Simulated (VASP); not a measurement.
# CdSe (Imm2) in VASP: single point with PBE

Aim: the single point of CdSe with PBE.

Everything below comes from runs of VASP 6.6.1. Logs are shortened: lines on timing, memory, paths and dates and some standing lists are left out, and cuts for length are marked.

## Step 1: The cell of the first run

The typed cell holds 4 atoms: a = 4.376 Å, b = 6.188 Å, c = 4.386 Å, α = 90.00°, β = 90.00°, γ = 90.00°.

## Step 2: Single point, PBE

Contents of INCAR:

```
PREC = Accurate
ENCUT = 500
EDIFF = 1E-6
ISMEAR = 0
SIGMA = 0.01
LREAL = False
LASPH = True
NELM = 120
ALGO = Normal
ISIF = 2
LWAVE = False
LCHARG = False
GGA = PE
NBANDS = 26
GGA_COMPAT = False
```

Contents of KPOINTS:

```
Automatic mesh
0
Gamma
  4 2 4
```

Contents of POSCAR:

```
CdSe
1.0
    4.3759182517      0.0000000000      0.0000000000
    0.0000000000      6.1884829394      0.0000000000
    0.0000000000      0.0000000000      4.3857523312
Cd Se
2 2
Direct
    0.0000000000      0.0002393747      0.0000000000
    0.5000000000      0.5002393747      0.5000000000
    0.0000000000      0.2497606253      0.5000000000
    0.5000000000      0.7497606253      0.0000000000
```

Potentials or basis: VASP PAW PBE potentials, release 64 (Cd, Se).

Command:

```sh
cat potpaw_PBE.64/Cd/POTCAR potpaw_PBE.64/Se/POTCAR > POTCAR
mpirun -np 1 vasp_std > vasp.out
```

OUTCAR:

```text
PREC = Accurate
   ENCUT = 500
   EDIFF = 1E-6
   ISMEAR = 0
   LREAL = False
   LASPH = True
   NELM = 120
   ISIF = 2
   GGA = PE

 ion  position               nearest neighbor table
   1  0.000  0.000  0.000-   4 2.68   4 2.68   3 2.68   3 2.68
   2  0.500  0.500  0.500-   3 2.68   3 2.68   4 2.68   4 2.68
   3  0.000  0.250  0.500-   2 2.68   2 2.68   1 2.68   1 2.68
   4  0.500  0.750  0.000-   1 2.68   1 2.68   2 2.68   2 2.68

  LATTYP: Found a simple orthorhombic cell.
 ALAT       =     4.3759182517
 B/A-ratio  =     1.0022473179
 C/A-ratio  =     1.4142135624

  Lattice vectors:

 A1 = (  -4.3759182517,   0.0000000000,   0.0000000000)
 A2 = (   0.0000000000,   0.0000000000,   4.3857523312)
 A3 = (   0.0000000000,   6.1884829394,   0.0000000000)

Analysis of symmetry for initial positions (statically):
=====================================================================
 Subroutine PRICEL returns following result:

  LATTYP: Found a body centered orthorhombic cell.
 ALAT       =     4.3759182517
 B/A-ratio  =     1.0022473179
 C/A-ratio  =     1.4142135624

  Lattice vectors:

 A1 = (   2.1879591258,   3.0942414697,   2.1928761656)
 A2 = (  -2.1879591258,   3.0942414697,  -2.1928761656)
 A3 = (  -2.1879591259,  -3.0942414697,   2.1928761656)

   2 primitive cells build up your supercell.

 Routine SETGRP: Setting up the symmetry group for a
 simple orthorhombic supercell.

 Subroutine GETGRP returns: Found  4 space group operations
 (whereof  4 operations were pure point group operations)
 out of a pool of  8 trial point group operations.

The static configuration has the point symmetry C_2v.

Analysis of symmetry for dynamics (positions and initial velocities):
=====================================================================
 Subroutine PRICEL returns following result:

  LATTYP: Found a body centered orthorhombic cell.
 ALAT       =     4.3759182517
 B/A-ratio  =     1.0022473179
 C/A-ratio  =     1.4142135624

  Lattice vectors:

 A1 = (   2.1879591258,   3.0942414697,   2.1928761656)
 A2 = (  -2.1879591258,   3.0942414697,  -2.1928761656)
 A3 = (  -2.1879591259,  -3.0942414697,   2.1928761656)

   2 primitive cells build up your supercell.

 Routine SETGRP: Setting up the symmetry group for a
 simple orthorhombic supercell.

 Subroutine GETGRP returns: Found  4 space group operations
 (whereof  4 operations were pure point group operations)
 out of a pool of  8 trial point group operations.

The dynamic configuration has the point symmetry C_2v.

 Subroutine INISYM returns: Found  4 space group operations
 (whereof  4 operations are pure point group operations),
 and found     2 'primitive' translations

----------------------------------------------------------------------------------------

                                     Primitive cell

  volume of cell :      59.3837

  direct lattice vectors                    reciprocal lattice vectors
     2.187959126  3.094241470  2.192876166    -0.000000000  0.161590492  0.228011051
    -2.187959126  3.094241470 -2.192876166    -0.228523465  0.161590492 -0.000000000
    -2.187959126 -3.094241470  2.192876166    -0.228523465 -0.000000000  0.228011051

  length of vectors
     4.378378842  4.378378842  4.378378842     0.279464714  0.279882941  0.322818855

  position of ions in fractional coordinates (direct lattice)
     0.000239375  0.000239375  1.000000000
     0.749760625  0.249760625  0.500000000

  ion indices of the primitive-cell ions
   primitive index   ion index
                 1           1
                 2           3

----------------------------------------------------------------------------------------

 KPOINTS: Automatic mesh

Automatic generation of k-mesh.
 Grid dimensions read from file:
 generate k-points for:    4    2    4

 Generating k-lattice:

  Cartesian coordinates                     Fractional coordinates (reciprocal lattice)
     0.057130866  0.000000000  0.000000000     0.250000000  0.000000000  0.000000000
     0.000000000  0.080795246  0.000000000     0.000000000  0.500000000  0.000000000
     0.000000000  0.000000000  0.057002763     0.000000000  0.000000000  0.250000000

  Length of vectors
     0.057130866  0.080795246  0.057002763

  Shift w.r.t. Gamma in fractional coordinates (k-lattice)
     0.000000000  0.000000000  0.000000000

 Subroutine IBZKPT returns following result:
 ===========================================

 Found     18 irreducible k-points:

 Following reciprocal coordinates:
            Coordinates               Weight
  0.000000  0.000000  0.000000      1.000000
  0.250000  0.000000  0.000000      2.000000
  0.500000  0.000000  0.000000      1.000000
  0.000000  0.500000  0.000000      1.000000
  0.250000  0.500000  0.000000      2.000000
  0.500000  0.500000  0.000000      1.000000
[... 10 lines left out ...]
  0.250000  0.500000  0.500000      2.000000
  0.500000  0.500000  0.500000      1.000000
   k-points           NKPTS =     18   k-points in BZ     NKDIM =     18   number of bands    NBANDS=     26
   number of dos      NEDOS =    301   number of ions     NIONS =      4
   total plane-waves  NPLWV =  49152
   dimension x,y,z NGX =    32 NGY =   48 NGZ =   32
   dimension x,y,z NGXF=    64 NGYF=   96 NGZF=   64
   ions per type =               2   2
   NGX,Y,Z   is equivalent  to a cutoff of  12.16, 12.89, 12.13 a.u.
   NGXF,Y,Z  is equivalent  to a cutoff of  24.31, 25.79, 24.26 a.u.
 SYSTEM =  unknown system
   PREC   = accura    normal or accurate (medium, high low for compatibility)
   ISTART =      0    job   : 0-new  1-cont  2-samecut
   ICHARG =      2    charge: 1-file 2-atom 10-const
   ISPIN  =      1    spin polarized calculation?
   LNONCOLLINEAR =      F non collinear calculations
   LSORBIT =      F    spin-orbit coupling
   LASPH  =      T    aspherical Exc in radial PAW
   ENCUT  =  500.0 eV  36.75 Ry    6.06 a.u.   7.98 11.28  8.00*2*pi/ulx,y,z
   NELM   =    120;   NELMIN=  2; NELMDL= -5     # of ELM steps
   EDIFF  = 0.1E-05   stopping-criterion for ELM
   LREAL  =      F    real-space projection
   EDIFFG = 0.1E-04   stopping-criterion for IOM
   NSW    =      0    number of steps for IOM
   IBRION =     -1    ionic relax: 0-MD 1-quasi-New 2-CG
   NFREE  =      0    steps in history (QN), initial steepest desc. (CG)
   ISIF   =      2    stress and relaxation
   ISYM   =      2    0-nonsym 1-usesym 2-fastsym
   POTIM  = 0.5000    time-step for ionic-motion
   TEBEG  =    0.0;   TEEND  =   0.0 temperature during run
   PSTRESS=    0.0 pullay stress
   NELECT =      36.0000    total number of electrons
   NUPDOWN=      -1.0000    fix difference up-down
   EMIN   =  10.00;   EMAX   =-10.00  energy-range for DOS
   EFERMI =   0.00;   METHOD = LEGACY
   ISMEAR =     0;   SIGMA  =   0.01  broadening in eV -4-tet -1-fermi 0-gaus
   EFERMI_NEDOS =   21; number of points for ismear=-14 and -15
   IALGO  =     38    algorithm
   IMIX   =      4    mixing-type and parameters
     AMIX     =   0.40;   BMIX     =  1.00
     AMIX_MAG =   1.60;   BMIX_MAG =  1.00
  volume/ion in A,a.u.               =      29.69       200.37
  Fermi-wavevector in a.u.,A,eV,Ry     =   1.099706  2.078143 16.454243  1.209353
  Thomas-Fermi vector in A             =   2.236105
   LORBIT       =      0    0 simple, 1 ext, 2 COOP (PROOUT), +10 PAW based schemes
   GGA     = PE    functional components
   LHFCALC =     F    Hartree Fock is set to
   AEXX    =    0.0000 exact exchange contribution
   IVDW    =     0    specifies the selected vdW correction
   LEPSILON=     F    determine dielectric tensor
   LRPA    =     F    only Hartree local field effects (RPA)
 non-spin polarized calculation
 Gauss-broadening in eV      SIGMA  =   0.01
  energy-cutoff  :      500.00
  volume of cell :      118.77
 maximum number of plane-waves:      3080
 NGX is ok and might be reduce to    32

 number of electron      35.9999981 magnetization

 Free energy of the ion-electron system (eV)
  ---------------------------------------------------
  ext. energy  EPLUGINS =         0.00000000
  ---------------------------------------------------
  free energy    TOTEN  =       -10.95726405 eV

  energy without entropy =      -10.95726405  energy(sigma->0) =      -10.95726405

 E-fermi :   0.6468     XC(G=0):  -8.6361

 val. band max:        0.5429821384   @ k =   0.0000   0.0000   0.0000
 cond. band min:       1.0281496652   @ k =   0.0000   0.0000   0.0000
 fundamental gap:      0.4851675268
 Fermi energy:         0.6467752845

 k-point     1 :       0.0000    0.0000    0.0000
  band No.  band energies     occupation
      1     -11.7626      2.00000
      2     -11.3321      2.00000
      3      -7.2437      2.00000
      4      -7.2429      2.00000
      5      -7.2416      2.00000
      6      -7.0719      2.00000
[... 18 lines left out ...]
     25       9.4124      0.00000
     26      10.0995      0.00000

 k-point     2 :       0.2500    0.0000    0.0000
  band No.  band energies     occupation
      1     -11.6453      2.00000
      2     -11.3413      2.00000
      3      -7.2122      2.00000
      4      -7.1946      2.00000
      5      -7.1264      2.00000
      6      -7.1025      2.00000
[... 18 lines left out ...]
     25       8.6651      0.00000
     26       8.9828      0.00000

 k-point     3 :       0.5000    0.0000    0.0000
  band No.  band energies     occupation
      1     -11.4379      2.00000
      2     -11.4379      2.00000
      3      -7.1386      2.00000
      4      -7.1386      2.00000
      5      -7.1365      2.00000
      6      -7.1365      2.00000
[... 18 lines left out ...]
     25       7.5814      0.00000
     26       7.5814      0.00000

 k-point     4 :       0.0000    0.5000    0.0000
  band No.  band energies     occupation
      1     -11.5470      2.00000
      2     -11.5470      2.00000
      3      -7.1397      2.00000
      4      -7.1397      2.00000
      5      -7.1395      2.00000
      6      -7.1395      2.00000
[... 18 lines left out ...]
     25       8.0633      0.00000
     26       8.0633      0.00000

 k-point     5 :       0.2500    0.5000    0.0000
  band No.  band energies     occupation
      1     -11.4913      2.00000
      2     -11.4913      2.00000
      3      -7.1662      2.00000
      4      -7.1662      2.00000
      5      -7.1509      2.00000
      6      -7.1509      2.00000
[... 18 lines left out ...]
     25       7.4741      0.00000
     26       7.4741      0.00000

 k-point     6 :       0.5000    0.5000    0.0000
  band No.  band energies     occupation
      1     -11.4350      2.00000
      2     -11.4350      2.00000
      3      -7.1627      2.00000
      4      -7.1627      2.00000
      5      -7.1618      2.00000
      6      -7.1618      2.00000
[... 253 lines left out ...]
 k-point    15 :       0.5000    0.0000    0.5000
  band No.  band energies     occupation
      1     -11.3327      2.00000
      2     -11.3327      2.00000
      3      -7.0700      2.00000
      4      -7.0700      2.00000
      5      -7.0210      2.00000
      6      -7.0210      2.00000
[... 18 lines left out ...]
     25      10.4235      0.00000
     26      10.4317      0.00000

 k-point    16 :       0.0000    0.5000    0.5000
  band No.  band energies     occupation
      1     -11.4361      2.00000
      2     -11.4361      2.00000
      3      -7.1625      2.00000
      4      -7.1625      2.00000
      5      -7.1617      2.00000
      6      -7.1617      2.00000
[... 18 lines left out ...]
     25       7.7931      0.00000
     26       7.7931      0.00000

 k-point    17 :       0.2500    0.5000    0.5000
  band No.  band energies     occupation
      1     -11.3850      2.00000
      2     -11.3850      2.00000
      3      -7.1308      2.00000
      4      -7.1308      2.00000
      5      -7.1096      2.00000
      6      -7.1096      2.00000
[... 18 lines left out ...]
     25       8.4005      0.00000
     26       8.4005      0.00000

 k-point    18 :       0.5000    0.5000    0.5000
  band No.  band energies     occupation
      1     -11.3334      2.00000
      2     -11.3334      2.00000
      3      -7.0804      2.00000
      4      -7.0804      2.00000
      5      -7.0793      2.00000
      6      -7.0793      2.00000
[... 18 lines left out ...]
     25       8.1382      0.00000
     26       8.1382      0.00000

------------------------ aborting loop because EDIFF is reached ----------------------------------------

  FORCE on cell =-STRESS in cart. coord.  units (eV):
  Direction    XX          YY          ZZ          XY          YZ          ZX
  --------------------------------------------------------------------------------------
  -------------------------------------------------------------------------------------
  Total        0.3253573      0.1712201      0.2585756      0.0000000      0.0000000      0.0000000
  in kB        4.3890808      2.3097650      3.4881938      0.0000000      0.0000000      0.0000000
  external PRESSURE =       3.3956799 kB  Pullay stress =       0.0000000 kB

 VOLUME and BASIS-vectors are now :
 -----------------------------------------------------------------------------
  energy-cutoff  :      500.00
  volume of cell :      118.77
      direct lattice vectors                 reciprocal lattice vectors
     4.375918252  0.000000000  0.000000000     0.228523465  0.000000000  0.000000000
     0.000000000  6.188482939  0.000000000     0.000000000  0.161590492  0.000000000
     0.000000000  0.000000000  4.385752331     0.000000000  0.000000000  0.228011051

 POSITION                                       TOTAL-FORCE (eV/Angst)
 -----------------------------------------------------------------------------------
      0.00000      0.00148      0.00000        -0.000000     -0.000898      0.000000
      2.18796      3.09572      2.19288         0.000000     -0.000898      0.000000
      0.00000      1.54564      2.19288        -0.000000      0.000898     -0.000000
      2.18796      4.63988      0.00000        -0.000000      0.000898     -0.000000
 -----------------------------------------------------------------------------------
    total drift:                                0.000000      0.000315      0.000000

  FREE ENERGIE OF THE ION-ELECTRON SYSTEM (eV)
  ---------------------------------------------------
  free  energy   TOTEN  =       -10.9572640548 eV

  energy  without entropy=      -10.9572640548  energy(sigma->0) =      -10.95726405
```

Wall time 26 s (1 thread of Intel Xeon 8481C, shared host); peak memory 0.22 GiB.

Results:

| Item | Value |
| --- | --- |
| Free energy | -10.9573 eV |
| Pressure | 0.3 GPa |
| Band gap on the k mesh | 0.49 eV |

Caveat: the k points lie up to 0.51 Å⁻¹ apart; semilocal functionals underestimate gaps, and a narrow one can read as zero.
